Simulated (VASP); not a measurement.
# MgCdS2 (P4/mmm) in VASP: single point with LDA

Aim: the single point of MgCdS2 with LDA.

All numbers are computed with VASP 6.6.1; they aren't measurements. Logs are shortened: lines on timing, memory, paths and dates and some standing lists are left out, and cuts for length are marked.

**1. The cell of the first run**

The structure is tetragonal, space group P4/mmm (No. 123). Conventional cell: a = 3.808 Å, b = 3.808 Å, c = 5.386 Å, α = 90.00°, β = 90.00°, γ = 90.00°. Within 3.6 Å of Mg (site symmetry 4/mmm) lie 6 S at 2.69 Å. Within 3.6 Å of Cd (site symmetry 4/mmm) lie 6 S at 2.69 Å. Within 3.6 Å of S (site symmetry 4/mmm) lie 4 Mg at 2.69 Å and 2 Cd at 2.69 Å. Within 3.6 Å of S (site symmetry 4/mmm) lie 4 Cd at 2.69 Å and 2 Mg at 2.69 Å.

**2. Single point, LDA**

INCAR reads:

```
SYSTEM = MgCdS2
  PREC = Accurate
  ENCUT = 600
  EDIFF = 1E-6
  ISMEAR = 0
  SIGMA = 0.1
  LREAL = .FALSE.
  LASPH = .TRUE.
  NELM = 120
  ALGO = Normal
  ISIF = 2
  LWAVE = .FALSE.
  LCHARG = .FALSE.
  GGA = CA
  NBANDS = 21
  GGA_COMPAT = .FALSE.
```

KPOINTS reads:

```
regular mesh
0
G
  6 6 4
  0 0 0
```

POSCAR reads:

```
MgCdS2
1.0
    3.8076760000      0.0000000000      0.0000000000
    0.0000000000      3.8076760000      0.0000000000
    0.0000000000      0.0000000000      5.3857040000
Mg Cd S
1 1 2
Direct
    0.5000000000      0.5000000000      0.5000000000
    0.0000000000      0.0000000000      0.0000000000
    0.0000000000      0.0000000000      0.5000000000
    0.5000000000      0.5000000000      0.0000000000
```

Potentials or basis: VASP PAW LDA potentials, release 64 (Mg, Cd, S).

On the command line:

```bash
> cat potpaw_LDA.64/Mg/POTCAR potpaw_LDA.64/Cd/POTCAR potpaw_LDA.64/S/POTCAR > POTCAR
> mpirun -np 1 vasp_std > vasp.out
```

OUTCAR:

```text
SYSTEM = MgCdS2
   PREC = Accurate
   ENCUT = 600
   EDIFF = 1E-6
   ISMEAR = 0
   LREAL = .FALSE.
   LASPH = .TRUE.
   NELM = 120
   ISIF = 2
   GGA = CA

 ion  position               nearest neighbor table
   1  0.500  0.500  0.500-   3 2.69   3 2.69   3 2.69   3 2.69   4 2.69   4 2.69
   2  0.000  0.000  0.000-   4 2.69   4 2.69   4 2.69   4 2.69   3 2.69   3 2.69
   3  0.000  0.000  0.500-   1 2.69   1 2.69   1 2.69   1 2.69   2 2.69   2 2.69
   4  0.500  0.500  0.000-   2 2.69   2 2.69   2 2.69   2 2.69   1 2.69   1 2.69

  LATTYP: Found a simple tetragonal cell.
 ALAT       =     3.8076760000
 C/A-ratio  =     1.4144333709

  Lattice vectors:

 A1 = (   3.8076760000,   0.0000000000,   0.0000000000)
 A2 = (   0.0000000000,   3.8076760000,   0.0000000000)
 A3 = (   0.0000000000,   0.0000000000,   5.3857040000)

Analysis of symmetry for initial positions (statically):
=====================================================================
 Subroutine PRICEL returns:
 Original cell was already a primitive cell.

 Routine SETGRP: Setting up the symmetry group for a
 simple tetragonal supercell.

 Subroutine GETGRP returns: Found 16 space group operations
 (whereof 16 operations were pure point group operations)
 out of a pool of 16 trial point group operations.

The static configuration has the point symmetry D_4h.

Analysis of symmetry for dynamics (positions and initial velocities):
=====================================================================
 Subroutine PRICEL returns:
 Original cell was already a primitive cell.

 Routine SETGRP: Setting up the symmetry group for a
 simple tetragonal supercell.

 Subroutine GETGRP returns: Found 16 space group operations
 (whereof 16 operations were pure point group operations)
 out of a pool of 16 trial point group operations.

The dynamic configuration has the point symmetry D_4h.

 Subroutine INISYM returns: Found 16 space group operations
 (whereof 16 operations are pure point group operations),
 and found     1 'primitive' translations

----------------------------------------------------------------------------------------

                                     Primitive cell

  volume of cell :      78.0841

  direct lattice vectors                    reciprocal lattice vectors
     3.807676000  0.000000000  0.000000000     0.262627387  0.000000000  0.000000000
     0.000000000  3.807676000  0.000000000     0.000000000  0.262627387  0.000000000
     0.000000000  0.000000000  5.385704000     0.000000000  0.000000000  0.185676747

  length of vectors
     3.807676000  3.807676000  5.385704000     0.262627387  0.262627387  0.185676747

  position of ions in fractional coordinates (direct lattice)
     0.500000000  0.500000000  0.500000000
     0.000000000  0.000000000  0.000000000
     0.000000000  0.000000000  0.500000000
     0.500000000  0.500000000  0.000000000

  ion indices of the primitive-cell ions
   primitive index   ion index
                 1           1
                 2           2
                 3           3
                 4           4

----------------------------------------------------------------------------------------

 KPOINTS: regular mesh

Automatic generation of k-mesh.
 Grid dimensions read from file:
 generate k-points for:    6    6    4

 Generating k-lattice:

  Cartesian coordinates                     Fractional coordinates (reciprocal lattice)
     0.043771231  0.000000000  0.000000000     0.166666667  0.000000000  0.000000000
     0.000000000  0.043771231  0.000000000     0.000000000  0.166666667  0.000000000
     0.000000000  0.000000000  0.046419187     0.000000000  0.000000000  0.250000000

  Length of vectors
     0.043771231  0.043771231  0.046419187

  Shift w.r.t. Gamma in fractional coordinates (k-lattice)
     0.000000000  0.000000000  0.000000000

 Subroutine IBZKPT returns following result:
 ===========================================

 Found     30 irreducible k-points:

 Following reciprocal coordinates:
            Coordinates               Weight
  0.000000  0.000000  0.000000      1.000000
  0.166667  0.000000  0.000000      4.000000
  0.333333  0.000000  0.000000      4.000000
  0.500000  0.000000  0.000000      2.000000
  0.166667  0.166667  0.000000      4.000000
  0.333333  0.166667  0.000000      8.000000
[... 16 lines left out ...]
  0.333333  0.000000  0.500000      4.000000
  0.500000  0.000000  0.500000      2.000000
 [... further k-points ...]
   k-points           NKPTS =     30   k-points in BZ     NKDIM =     30   number of bands    NBANDS=     21
   number of dos      NEDOS =    301   number of ions     NIONS =      4
   total plane-waves  NPLWV =  43200
   dimension x,y,z NGX =    30 NGY =   30 NGZ =   48
   dimension x,y,z NGXF=    60 NGYF=   60 NGZF=   96
   ions per type =               1   1   2
   NGX,Y,Z   is equivalent  to a cutoff of  13.10, 13.10, 14.82 a.u.
   NGXF,Y,Z  is equivalent  to a cutoff of  26.20, 26.20, 29.63 a.u.
 SYSTEM =  MgCdS2
   PREC   = accura    normal or accurate (medium, high low for compatibility)
   ISTART =      0    job   : 0-new  1-cont  2-samecut
   ICHARG =      2    charge: 1-file 2-atom 10-const
   ISPIN  =      1    spin polarized calculation?
   LNONCOLLINEAR =      F non collinear calculations
   LSORBIT =      F    spin-orbit coupling
   LASPH  =      T    aspherical Exc in radial PAW
   ENCUT  =  600.0 eV  44.10 Ry    6.64 a.u.   7.60  7.60 10.76*2*pi/ulx,y,z
   NELM   =    120;   NELMIN=  2; NELMDL= -5     # of ELM steps
   EDIFF  = 0.1E-05   stopping-criterion for ELM
   LREAL  =      F    real-space projection
   EDIFFG = 0.1E-04   stopping-criterion for IOM
   NSW    =      0    number of steps for IOM
   IBRION =     -1    ionic relax: 0-MD 1-quasi-New 2-CG
   NFREE  =      0    steps in history (QN), initial steepest desc. (CG)
   ISIF   =      2    stress and relaxation
   ISYM   =      2    0-nonsym 1-usesym 2-fastsym
   POTIM  = 0.5000    time-step for ionic-motion
   TEBEG  =    0.0;   TEEND  =   0.0 temperature during run
   PSTRESS=    0.0 pullay stress
   NELECT =      26.0000    total number of electrons
   NUPDOWN=      -1.0000    fix difference up-down
   EMIN   =  10.00;   EMAX   =-10.00  energy-range for DOS
   EFERMI =   0.00;   METHOD = LEGACY
   ISMEAR =     0;   SIGMA  =   0.10  broadening in eV -4-tet -1-fermi 0-gaus
   EFERMI_NEDOS =   21; number of points for ismear=-14 and -15
   IALGO  =     38    algorithm
   IMIX   =      4    mixing-type and parameters
     AMIX     =   0.40;   BMIX     =  1.00
     AMIX_MAG =   1.60;   BMIX_MAG =  1.00
  volume/ion in A,a.u.               =      19.52       131.73
  Fermi-wavevector in a.u.,A,eV,Ry     =   1.134693  2.144259 17.517892  1.287529
  Thomas-Fermi vector in A             =   2.271397
   LORBIT       =      0    0 simple, 1 ext, 2 COOP (PROOUT), +10 PAW based schemes
   GGA     = CA    functional components
   LHFCALC =     F    Hartree Fock is set to
   AEXX    =    0.0000 exact exchange contribution
   IVDW    =     0    specifies the selected vdW correction
   LEPSILON=     F    determine dielectric tensor
   LRPA    =     F    only Hartree local field effects (RPA)
 non-spin polarized calculation
 Gauss-broadening in eV      SIGMA  =   0.10
  energy-cutoff  :      600.00
  volume of cell :       78.08
 maximum number of plane-waves:      2632
   NGX = 15   NGY = 15   NGZ = 21

 number of electron      25.9999991 magnetization

 Free energy of the ion-electron system (eV)
  ---------------------------------------------------
  ext. energy  EPLUGINS =         0.00000000
  ---------------------------------------------------
  free energy    TOTEN  =       -16.71329894 eV

  energy without entropy =      -16.71166262  energy(sigma->0) =      -16.71248078

 E-fermi :   3.3380     XC(G=0): -10.2768

 val. band max:        3.2921447972   @ k =   0.5000   0.0000   0.5000
 cond. band min:       3.6889686168   @ k =   0.0000   0.0000   0.0000
 fundamental gap:      0.3968238196
 Fermi energy:         3.3379955240

 k-point     1 :       0.0000    0.0000    0.0000
  band No.  band energies     occupation
      1      -9.6506      2.00000
      2      -8.4812      2.00000
      3      -4.5984      2.00000
      4      -4.4413      2.00000
      5      -4.3449      2.00000
      6      -4.3449      2.00000
[... 13 lines left out ...]
     20      13.3646      0.00000
     21      13.5505      0.00000

 k-point     2 :       0.1667    0.0000    0.0000
  band No.  band energies     occupation
      1      -9.4841      2.00000
      2      -8.4313      2.00000
      3      -4.5745      2.00000
      4      -4.5353      2.00000
      5      -4.3971      2.00000
      6      -4.3405      2.00000
[... 13 lines left out ...]
     20      11.7675      0.00000
     21      12.6702      0.00000

 k-point     3 :       0.3333    0.0000    0.0000
  band No.  band energies     occupation
      1      -9.0557      2.00000
      2      -8.3858      2.00000
      3      -4.7073      2.00000
      4      -4.6268      2.00000
      5      -4.4918      2.00000
      6      -4.3318      2.00000
[... 13 lines left out ...]
     20      11.0821      0.00000
     21      11.4226      0.00000

 k-point     4 :       0.5000    0.0000    0.0000
  band No.  band energies     occupation
      1      -8.6464      2.00000
      2      -8.5334      2.00000
      3      -4.7867      2.00000
      4      -4.7543      2.00000
      5      -4.5352      2.00000
      6      -4.3274      2.00000
[... 13 lines left out ...]
     20      10.1600      0.00000
     21      10.6645      0.00000

 k-point     5 :       0.1667    0.1667    0.0000
  band No.  band energies     occupation
      1      -9.3361      2.00000
      2      -8.3956      2.00000
      3      -4.6267      2.00000
      4      -4.5289      2.00000
      5      -4.4043      2.00000
      6      -4.3701      2.00000
[... 13 lines left out ...]
     20      11.5366      0.00000
     21      11.9224      0.00000

 k-point     6 :       0.3333    0.1667    0.0000
  band No.  band energies     occupation
      1      -8.9606      2.00000
      2      -8.3785      2.00000
      3      -4.7056      2.00000
      4      -4.4758      2.00000
      5      -4.4753      2.00000
      6      -4.3656      2.00000
[... 13 lines left out ...]
     20      11.2107      0.00000
     21      11.9175      0.00000

 k-point     7 :       0.5000    0.1667    0.0000
  band No.  band energies     occupation
      1      -8.5707      2.00000
      2      -8.5581      2.00000
      3      -4.6199      2.00000
      4      -4.5700      2.00000
      5      -4.5135      2.00000
      6      -4.3585      2.00000
[... 13 lines left out ...]
     20      11.7054      0.00000
     21      11.8121      0.00000
[... 291 lines left out ...]
      1      -8.6147      2.00000
      2      -8.2103      2.00000
      3      -4.4762      2.00000
      4      -4.4762      2.00000
      5      -4.3833      2.00000
      6      -4.1795      2.00000
[... 13 lines left out ...]
     20      12.5152      0.00000
     21      12.5152      0.00000

 k-point    21 :       0.0000    0.0000    0.5000
  band No.  band energies     occupation
      1      -9.1703      2.00000
      2      -8.8727      2.00000
      3      -4.6854      2.00000
      4      -4.5966      2.00000
      5      -4.4409      2.00000
      6      -4.3692      2.00000
[... 13 lines left out ...]
     20      12.1646      0.00000
     21      12.1646      0.00000

 k-point    22 :       0.1667    0.0000    0.5000
  band No.  band energies     occupation
      1      -9.0229      2.00000
      2      -8.7701      2.00000
      3      -4.6981      2.00000
      4      -4.5634      2.00000
      5      -4.5345      2.00000
      6      -4.4296      2.00000
[... 13 lines left out ...]
     20      11.1638      0.00000
     21      11.4038      0.00000

 k-point    23 :       0.3333    0.0000    0.5000
  band No.  band energies     occupation
      1      -8.6827      2.00000
      2      -8.5433      2.00000
      3      -4.7760      2.00000
      4      -4.7062      2.00000
      5      -4.5647      2.00000
      6      -4.4962      2.00000
[... 13 lines left out ...]
     20      10.7605      0.00000
     21      11.2766      0.00000

 k-point    24 :       0.5000    0.0000    0.5000
  band No.  band energies     occupation
      1      -8.4801      2.00000
      2      -8.4163      2.00000
      3      -4.8596      2.00000
      4      -4.7855      2.00000
      5      -4.6433      2.00000
      6      -4.4657      2.00000
[... 13 lines left out ...]
     20      10.2344      0.00000
     21      11.4739      0.00000

 [... further k-points ...]
[... 5 lines left out ...]
  --------------------------------------------------------------------------------------
  -------------------------------------------------------------------------------------
  Total       -2.7161894     -2.7161894     -2.8053709      0.0000000      0.0000000      0.0000000
  in kB      -55.7324559    -55.7324559    -57.5623368      0.0000000      0.0000000      0.0000000
  external PRESSURE =     -56.3424162 kB  Pullay stress =       0.0000000 kB

 VOLUME and BASIS-vectors are now :
 -----------------------------------------------------------------------------
  energy-cutoff  :      600.00
  volume of cell :       78.08
      direct lattice vectors                 reciprocal lattice vectors
     3.807676000  0.000000000  0.000000000     0.262627387  0.000000000  0.000000000
     0.000000000  3.807676000  0.000000000     0.000000000  0.262627387  0.000000000
     0.000000000  0.000000000  5.385704000     0.000000000  0.000000000  0.185676747

 POSITION                                       TOTAL-FORCE (eV/Angst)
 -----------------------------------------------------------------------------------
      1.90384      1.90384      2.69285         0.000000      0.000000      0.000000
      0.00000      0.00000      0.00000         0.000000      0.000000      0.000000
      0.00000      0.00000      2.69285         0.000000      0.000000      0.000000
      1.90384      1.90384      0.00000         0.000000      0.000000      0.000000
 -----------------------------------------------------------------------------------
    total drift:                                0.000000      0.000000      0.000000

  FREE ENERGIE OF THE ION-ELECTRON SYSTEM (eV)
  ---------------------------------------------------
  free  energy   TOTEN  =       -16.7132989389 eV

  energy  without entropy=      -16.7116626196  energy(sigma->0) =      -16.71248078
```

Wall time 44 s (1 thread of Intel Xeon 8481C, shared host); peak memory 0.21 GiB.

Results:

* Free energy: -16.7133 eV
* Pressure: -5.6 GPa
* Band gap on the k mesh: zero (bands 13 and 14 overlap by 0.02 eV)

Levels at points of the mesh, in eV from the Fermi level:
```csv
k point,band 10,band 11,band 12,band 13,band 14,band 15,band 16,band 17
"(0.00, 0.00, 0.00)",-2.30,-0.79,-0.79,-0.79,0.35,1.91,4.59,8.07
"(0.50, 0.00, 0.00)",-2.94,-2.39,-1.24,-0.17,4.40,4.42,5.60,5.91
"(0.50, 0.50, 0.00)",-2.39,-2.29,-2.29,-2.21,-0.07,1.67,4.78,4.78
"(0.00, 0.00, 0.50)",-1.74,-1.74,-1.40,-1.40,3.03,3.64,5.00,6.53
"(0.50, 0.00, 0.50)",-1.15,-1.06,-0.13,-0.05,3.33,3.43,5.66,5.77
"(0.50, 0.50, 0.50)",-3.32,-3.32,-3.18,-2.86,3.40,3.99,6.55,6.80
```

Caveat: the cell stands under tension; semilocal functionals underestimate gaps, and a narrow one can read as zero.

The gap in the log of VASP goes by the Fermi energy; the results here count the filled bands.